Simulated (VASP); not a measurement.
TaC:

```
CELL_PARAMETERS angstrom
0.00000 2.22700 2.22700
2.22700 0.00000 2.22700
2.22700 2.22700 0.00000
ATOMIC_POSITIONS crystal
Ta 0.00000 0.00000 0.00000
C 0.50000 0.50000 0.50000
```

Base run:

* Program: VASP 6.6.1
* Functional: LDA
* Potentials or basis: VASP PAW LDA potentials, release 64 (Ta_pv, C)
* Cutoff: 600 eV
* k mesh: 10 × 10 × 10
* Occupations: gaussian, width 0.05 eV
* Spin: no spin polarisation

Its results: band gap on the k mesh zero (an odd number of electrons rules out a gap without spin polarisation); pressure -7.8 GPa.

Q: The run is repeated on the same cell with these changes: functional from LDA to PBE; potentials or basis from VASP PAW LDA potentials, release 64 (Ta_pv, C) to VASP PAW PBE potentials, release 64 (Ta_pv, C). What comes out?

A: Band gap on the k mesh zero (an odd number of electrons rules out a gap without spin polarisation); pressure 5.3 GPa.

Caveats: spin-orbit coupling is left out, which moves the levels of the heavy elements; an odd number of electrons without spin polarisation forces a metal; a magnetic or distorted state may lie lower; the cell stands under tension (at least some runs); the cell stands under pressure (at least some runs).

Wall time of the runs with 2 atoms in the input: LDA single point, 19 s; PBE single point, 23 s. They ran on one MPI rank of Intel Xeon Platinum 8259CL (Skylake/Cascade Lake). Launch command: `mpirun -np 1 vasp_std > vasp.out`. The times give a sense of scale, and aren't a controlled comparison. The hosts were shared, so the times are rough.
